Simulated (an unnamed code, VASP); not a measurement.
**Ga2S: VASP beside the unnamed code**

```xyz
3
Lattice="5.0569 0.0000 0.0000 -2.5284 4.3794 0.0000 0.0000 0.0000 2.5260" Properties=species:S:1:pos:R:3 pbc="T T T"
Ga    0.0000    2.9196    1.2630
Ga    2.5284    1.4598    1.2630
S     0.0000    0.0000    1.2630
```

Alike in both runs: task single point; functional PBE; k mesh 12 × 12 × 18; occupations gaussian, width 0.1 eV; no spin polarisation.

```csv
,VASP,unnamed code
version,VASP 6.6.1,unnamed code
potentials or method,"VASP PAW PBE potentials, release 64 (Ga_d, S)","scalar-relativistic, plane waves, PAW"
plane-wave cutoff (eV),520,420
valence electrons in the cell,32,32
```

```csv
,VASP,unnamed code,unnamed code less VASP
gap on the k mesh at the Fermi level (eV),none,none,-
pressure (GPa),0.1,0.0,-0.08
"traceless stress, the component that is largest in VASP (GPa)",0.05,0.00,-0.054
```

A gap of «none» marks a metal or a gap that the smearing closes. With one functional, cell and mesh, what is left measures potentials, basis and numerics.

Time and hardware:

- unnamed code: 31 s of wall time on 1 thread of an Intel Xeon Platinum 8488C (Sapphire Rapids), started by `dft run input.yaml --threads 1 --pin off --max-ram 2048MiB --backend cpu --events-out ev --progress --plain --runs-dir out`.

Each run was timed once on a shared host, so it is rough. A run may also have computed things that aren't shown. The unnamed code was a development build. These times show the scale of the cost.
